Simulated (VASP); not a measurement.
# Ga4As3P (Cm) in VASP: single point with PBE

Aim: the single point of Ga4As3P with PBE.

Program: VASP 6.6.1. These are calculated values, not measurements. Logs are shortened: lines on timing, memory, paths and dates and some standing lists are left out, and cuts for length are marked.

**1. The cell of the first run**

The structure is monoclinic, space group Cm (No. 8). The conventional cell has a = 13.159 Å, b = 3.970 Å, c = 6.871 Å, α = 90.00°, β = 100.06°, γ = 90.00°. P (site symmetry m) has 4 Ga at 2.37 to 2.40 Å within 3.1 Å. As (site symmetry m) has 4 Ga at 2.45 to 2.47 Å within 3.2 Å. As (site symmetry m) has 4 Ga at 2.43 to 2.45 Å within 3.2 Å. Within 3.2 Å of As (site symmetry m) lie 4 Ga at 2.44 to 2.45 Å. Within 3.2 Å of Ga (site symmetry m) lie 2 P at 2.40 Å and 2 As at 2.45 to 2.47 Å. Within 3.1 Å of Ga (site symmetry m) lie 1 P at 2.38 Å and 3 As at 2.45 Å. Ga (site symmetry m) has 1 P at 2.37 Å and 3 As at 2.44 Å within 3.1 Å. Within 3.2 Å of Ga (site symmetry m) lie 4 As at 2.43 to 2.45 Å.

**2. Single point, PBE**

File INCAR:

```
SYSTEM = Ga4As3P
PREC = Accurate ; ENCUT = 520
EDIFF = 1E-7 ; ISMEAR = -1
SIGMA = 0.02 ; LREAL = .FALSE.
LASPH = .TRUE. ; NELM = 80
ALGO = Normal ; ISIF = 2
LWAVE = .FALSE. ; LCHARG = .FALSE.
GGA = PE ; NBANDS = 46
```

File KPOINTS:

```
Automatic mesh
0
G
  6 6 4
  0 0 0
```

File POSCAR:

```
Ga4As3P
1.0
    6.5793167118     -1.9852385558     -0.0017143402
    6.5793167118      1.9852385558     -0.0017143402
   -1.1980027241      0.0000000000      6.7654422102
P As Ga
1 3 4
Direct
   -0.0003193060     -0.0003193060     -0.0003347634
    0.5001899203      0.5001899203      0.5002460192
    0.7492823567      0.7492823567      0.2471277734
    0.2508406886      0.2508406886      0.7529543853
    0.4399528071      0.4399528071      0.8204434584
    0.9386652415      0.9386652415      0.3056574975
    0.1824511645      0.1824511645      0.0613241952
    0.6889371273      0.6889371273      0.5625814343
```

Potentials or basis: VASP PAW PBE potentials, release 64 (P, As, Ga_d).

On the command line:

```bash
cat potpaw_PBE.64/P/POTCAR potpaw_PBE.64/As/POTCAR potpaw_PBE.64/Ga_d/POTCAR > POTCAR
mpirun -np 1 vasp_std > vasp.out
```

OUTCAR:

```text
SYSTEM = Ga4As3P
   PREC = Accurate
   ENCUT = 520
   EDIFF = 1E-7
   ISMEAR = -1
   LREAL = .FALSE.
   LASPH = .TRUE.
   NELM = 80
   ISIF = 2
   GGA = PE

 ion  position               nearest neighbor table
   1  1.000  1.000  1.000-   7 2.37   6 2.38   5 2.40   5 2.40
   2  0.500  0.500  0.500-   8 2.45   6 2.45   6 2.45   5 2.47
   3  0.749  0.749  0.247-   8 2.43   7 2.44   7 2.44   6 2.45
   4  0.251  0.251  0.753-   8 2.44   8 2.44   7 2.44   5 2.45
   5  0.440  0.440  0.820-   1 2.40   1 2.40   4 2.45   2 2.47
   6  0.939  0.939  0.306-   1 2.38   2 2.45   2 2.45   3 2.45
   7  0.182  0.182  0.061-   1 2.37   3 2.44   3 2.44   4 2.44
   8  0.689  0.689  0.563-   3 2.43   4 2.44   4 2.44   2 2.45

  LATTYP: Found a base centered monoclinic cell.
 ALAT       =    13.1586338703
 B/A-ratio  =     0.3017393105
 C/A-ratio  =     0.5221433178
 COS(beta)  =    -0.1746207501

  Lattice vectors:

 A1 = (   6.5793167118,  -1.9852385558,  -0.0017143402)
 A2 = (   6.5793167118,   1.9852385558,  -0.0017143402)
 A3 = (  -1.1980027241,   0.0000000000,   6.7654422102)

Analysis of symmetry for initial positions (statically):
=====================================================================
 Subroutine PRICEL returns:
 Original cell was already a primitive cell.

 Routine SETGRP: Setting up the symmetry group for a
 base centered monoclinic supercell.

 Subroutine GETGRP returns: Found  2 space group operations
 (whereof  2 operations were pure point group operations)
 out of a pool of  4 trial point group operations.

The static configuration has the point symmetry C_1h.

Analysis of symmetry for dynamics (positions and initial velocities):
=====================================================================
 Subroutine PRICEL returns:
 Original cell was already a primitive cell.

 Routine SETGRP: Setting up the symmetry group for a
 base centered monoclinic supercell.

 Subroutine GETGRP returns: Found  2 space group operations
 (whereof  2 operations were pure point group operations)
 out of a pool of  4 trial point group operations.

The dynamic configuration has the point symmetry C_1h.

 Subroutine INISYM returns: Found  2 space group operations
 (whereof  2 operations are pure point group operations),
 and found     1 'primitive' translations

----------------------------------------------------------------------------------------

                                     Primitive cell

  volume of cell :     176.7257

  direct lattice vectors                    reciprocal lattice vectors
     6.579316712 -1.985238556 -0.001714340     0.075999240 -0.251858901  0.013457701
     6.579316712  1.985238556 -0.001714340     0.075999240  0.251858901  0.013457701
    -1.198002724  0.000000000  6.765442210     0.000038516  0.000000000  0.147816818

  length of vectors
     6.872305542  6.872305542  6.870692747     0.263419627  0.263419627  0.147816823

  position of ions in fractional coordinates (direct lattice)
     0.999680694  0.999680694  0.999665237
     0.500189920  0.500189920  0.500246019
     0.749282357  0.749282357  0.247127773
     0.250840689  0.250840689  0.752954385
     0.439952807  0.439952807  0.820443458
     0.938665241  0.938665241  0.305657498
     0.182451165  0.182451165  0.061324195
     0.688937127  0.688937127  0.562581434

  ion indices of the primitive-cell ions
   primitive index   ion index
                 1           1
                 2           2
                 3           3
                 4           4
                 5           5
                 6           6
                 7           7
                 8           8

----------------------------------------------------------------------------------------

 KPOINTS: Automatic mesh

Automatic generation of k-mesh.
 Grid dimensions read from file:
 generate k-points for:    6    6    4

 Generating k-lattice:

  Cartesian coordinates                     Fractional coordinates (reciprocal lattice)
     0.012666540 -0.041976483  0.002242950     0.166666667 -0.000000000 -0.000000000
     0.012666540  0.041976483  0.002242950    -0.000000000  0.166666667 -0.000000000
     0.000009629  0.000000000  0.036954205     0.000000000  0.000000000  0.250000000

  Length of vectors
     0.043903271  0.043903271  0.036954206

  Shift w.r.t. Gamma in fractional coordinates (k-lattice)
     0.000000000  0.000000000  0.000000000

 Subroutine IBZKPT returns following result:
 ===========================================

 Found     47 irreducible k-points:

 Following reciprocal coordinates:
            Coordinates               Weight
  0.000000  0.000000  0.000000      1.000000
  0.166667 -0.000000  0.000000      4.000000
  0.333333 -0.000000  0.000000      4.000000
  0.500000  0.000000  0.000000      2.000000
  0.166667  0.166667  0.000000      2.000000
  0.333333  0.166667  0.000000      4.000000
[... 16 lines left out ...]
 -0.333333  0.166667  0.250000      4.000000
 -0.166667  0.166667  0.250000      4.000000
 [... further k-points ...]
   k-points           NKPTS =     47   k-points in BZ     NKDIM =     47   number of bands    NBANDS=     46
   number of dos      NEDOS =    301   number of ions     NIONS =      8
   total plane-waves  NPLWV = 157464
   dimension x,y,z NGX =    54 NGY =   54 NGZ =   54
   dimension x,y,z NGXF=   108 NGYF=  108 NGZF=  108
   ions per type =               1   3   4
   NGX,Y,Z   is equivalent  to a cutoff of  13.06, 13.06, 13.07 a.u.
   NGXF,Y,Z  is equivalent  to a cutoff of  26.13, 26.13, 26.13 a.u.
 SYSTEM =  Ga4As3P
   PREC   = accura    normal or accurate (medium, high low for compatibility)
   ISTART =      0    job   : 0-new  1-cont  2-samecut
   ICHARG =      2    charge: 1-file 2-atom 10-const
   ISPIN  =      1    spin polarized calculation?
   LNONCOLLINEAR =      F non collinear calculations
   LSORBIT =      F    spin-orbit coupling
   LASPH  =      T    aspherical Exc in radial PAW
   ENCUT  =  520.0 eV  38.22 Ry    6.18 a.u.  12.78 12.78 12.77*2*pi/ulx,y,z
   NELM   =     80;   NELMIN=  2; NELMDL= -5     # of ELM steps
   EDIFF  = 0.1E-06   stopping-criterion for ELM
   LREAL  =      F    real-space projection
   EDIFFG = 0.1E-05   stopping-criterion for IOM
   NSW    =      0    number of steps for IOM
   IBRION =     -1    ionic relax: 0-MD 1-quasi-New 2-CG
   NFREE  =      0    steps in history (QN), initial steepest desc. (CG)
   ISIF   =      2    stress and relaxation
   ISYM   =      2    0-nonsym 1-usesym 2-fastsym
   POTIM  = 0.5000    time-step for ionic-motion
   TEBEG  =    0.0;   TEEND  =   0.0 temperature during run
   PSTRESS=    0.0 pullay stress
   NELECT =      72.0000    total number of electrons
   NUPDOWN=      -1.0000    fix difference up-down
   EMIN   =  10.00;   EMAX   =-10.00  energy-range for DOS
   EFERMI =   0.00;   METHOD = LEGACY
   ISMEAR =    -1;   SIGMA  =   0.02  broadening in eV -4-tet -1-fermi 0-gaus
   EFERMI_NEDOS =   21; number of points for ismear=-14 and -15
   IALGO  =     38    algorithm
   IMIX   =      4    mixing-type and parameters
     AMIX     =   0.40;   BMIX     =  1.00
     AMIX_MAG =   1.60;   BMIX_MAG =  1.00
  volume/ion in A,a.u.               =      22.09       149.08
  Fermi-wavevector in a.u.,A,eV,Ry     =   1.213629  2.293425 20.039943  1.472894
  Thomas-Fermi vector in A             =   2.349074
   LORBIT       =      0    0 simple, 1 ext, 2 COOP (PROOUT), +10 PAW based schemes
   GGA     = PE    functional components
   LHFCALC =     F    Hartree Fock is set to
   AEXX    =    0.0000 exact exchange contribution
   IVDW    =     0    specifies the selected vdW correction
   LEPSILON=     F    determine dielectric tensor
   LRPA    =     F    only Hartree local field effects (RPA)
 non-spin polarized calculation
  energy-cutoff  :      520.00
  volume of cell :      176.73
 maximum number of plane-waves:      4825
 NGX is ok and might be reduce to    54
   NGX = 25   NGY = 25   NGZ = 25

 number of electron      72.0000002 magnetization

 Free energy of the ion-electron system (eV)
  ---------------------------------------------------
  ext. energy  EPLUGINS =         0.00000000
  ---------------------------------------------------
  free energy    TOTEN  =       -33.82804573 eV

  energy without entropy =      -33.82804573  energy(sigma->0) =      -33.82804573

 E-fermi :   4.4785     XC(G=0):  -9.6278

 val. band max:        4.0912111230   @ k =   0.0000   0.0000   0.0000
 cond. band min:       4.8453856190   @ k =   0.0000   0.0000   0.0000
 fundamental gap:      0.7541744960
 Fermi energy:         4.4784903389

 k-point     1 :       0.0000    0.0000    0.0000
  band No.  band energies     occupation
      1     -10.8032      2.00000
      2     -10.7860      2.00000
      3     -10.7543      2.00000
      4     -10.7229      2.00000
      5     -10.7054      2.00000
      6     -10.6789      2.00000
[... 38 lines left out ...]
     45       8.7116      0.00000
     46       8.8120      0.00000

 k-point     2 :       0.1667   -0.0000    0.0000
  band No.  band energies     occupation
      1     -10.8014      2.00000
      2     -10.7869      2.00000
      3     -10.7579      2.00000
      4     -10.7283      2.00000
      5     -10.7013      2.00000
      6     -10.6773      2.00000
[... 38 lines left out ...]
     45       8.4492      0.00000
     46       8.8209      0.00000

 k-point     3 :       0.3333   -0.0000    0.0000
  band No.  band energies     occupation
      1     -10.8024      2.00000
      2     -10.7906      2.00000
      3     -10.7663      2.00000
      4     -10.7428      2.00000
      5     -10.6990      2.00000
      6     -10.6797      2.00000
[... 1018 lines left out ...]
     45       9.4783      0.00000
     46       9.8274      0.00000

 k-point    24 :      -0.1667    0.1667    0.2500
  band No.  band energies     occupation
      1     -10.8038      2.00000
      2     -10.7949      2.00000
      3     -10.7621      2.00000
      4     -10.7437      2.00000
      5     -10.6992      2.00000
      6     -10.6794      2.00000
[... 38 lines left out ...]
     45       9.2325      0.00000
     46       9.8112      0.00000

 [... further k-points ...]

------------------------ aborting loop because EDIFF is reached ----------------------------------------

  FORCE on cell =-STRESS in cart. coord.  units (eV):
  Direction    XX          YY          ZZ          XY          YZ          ZX
  --------------------------------------------------------------------------------------
  -------------------------------------------------------------------------------------
  Total        3.1291523      3.1635992      3.1308861      0.0000000      0.0000000     -0.0039172
  in kB       28.3685835     28.6808750     28.3843013      0.0000000      0.0000000     -0.0355126
  external PRESSURE =      28.4779199 kB  Pullay stress =       0.0000000 kB

 VOLUME and BASIS-vectors are now :
 -----------------------------------------------------------------------------
  energy-cutoff  :      520.00
  volume of cell :      176.73
      direct lattice vectors                 reciprocal lattice vectors
     6.579316712 -1.985238556 -0.001714340     0.075999240 -0.251858901  0.013457701
     6.579316712  1.985238556 -0.001714340     0.075999240  0.251858901  0.013457701
    -1.198002724  0.000000000  6.765442210     0.000038516  0.000000000  0.147816818

 POSITION                                       TOTAL-FORCE (eV/Angst)
 -----------------------------------------------------------------------------------
     11.95683      0.00000      6.75975        -0.007226      0.000000     -0.008943
      5.98252      0.00000      3.38267        -0.012646      0.000000      0.007915
      9.56347      0.00000      1.66936         0.013135      0.000000     -0.006062
      2.39868      0.00000      5.09321         0.008052      0.000000      0.008873
      4.80628      0.00000      5.54915         0.032275      0.000000      0.059273
     11.98537      0.00000      2.06469         0.028538      0.000000     -0.051423
      2.32734      0.00000      0.41426        -0.065254      0.000000     -0.009009
      8.39150      0.00000      3.80375         0.003128      0.000000     -0.000624
 -----------------------------------------------------------------------------------
    total drift:                                0.000640     -0.000000      0.000386

  FREE ENERGIE OF THE ION-ELECTRON SYSTEM (eV)
  ---------------------------------------------------
  free  energy   TOTEN  =       -33.8280457326 eV

  energy  without entropy=      -33.8280457325  energy(sigma->0) =      -33.82804573
```

Wall time 9.2 min (1 thread of Oxide Virtual Turin-like, shared host); peak memory 0.57 GiB.

Results:

* Free energy: -33.8280 eV
* Pressure: 2.8 GPa
* Largest force: 0.067 eV/Å
* Band gap on the k mesh: 0.75 eV

Forces in eV/Å, atoms in the order of the input:
```
P   -0.007  0.000 -0.009
As  -0.013  0.000  0.008
As   0.013  0.000 -0.006
As   0.008  0.000  0.009
Ga   0.032  0.000  0.059
Ga   0.029  0.000 -0.051
Ga  -0.065  0.000 -0.009
Ga   0.003  0.000 -0.001
```

Levels at points of the mesh, in eV from the valence-band top:
| k point | band 34 | band 35 | band 36 | band 37 | band 38 | band 39 |
| --- | --- | --- | --- | --- | --- | --- |
| (0.00, 0.00, 0.00) | -0.04 | -0.01 | 0.00 | 0.75 | 1.11 | 2.09 |
| (0.50, 0.00, 0.00) | -2.62 | -1.84 | -1.66 | 2.94 | 3.05 | 3.14 |
| (0.50, 0.50, 0.00) | -0.74 | -0.56 | -0.55 | 1.10 | 1.40 | 1.47 |
| (0.00, 0.00, 0.50) | -1.20 | -1.10 | -1.05 | 2.17 | 2.58 | 2.63 |
| (0.50, 0.00, 0.50) | -1.94 | -1.16 | -1.15 | 1.10 | 1.46 | 1.67 |
| (0.50, 0.50, 0.50) | -1.91 | -0.85 | -0.59 | 1.94 | 2.21 | 2.42 |

Caveat: semilocal functionals underestimate gaps, and a narrow one can read as zero. A k mesh can miss the band edges.
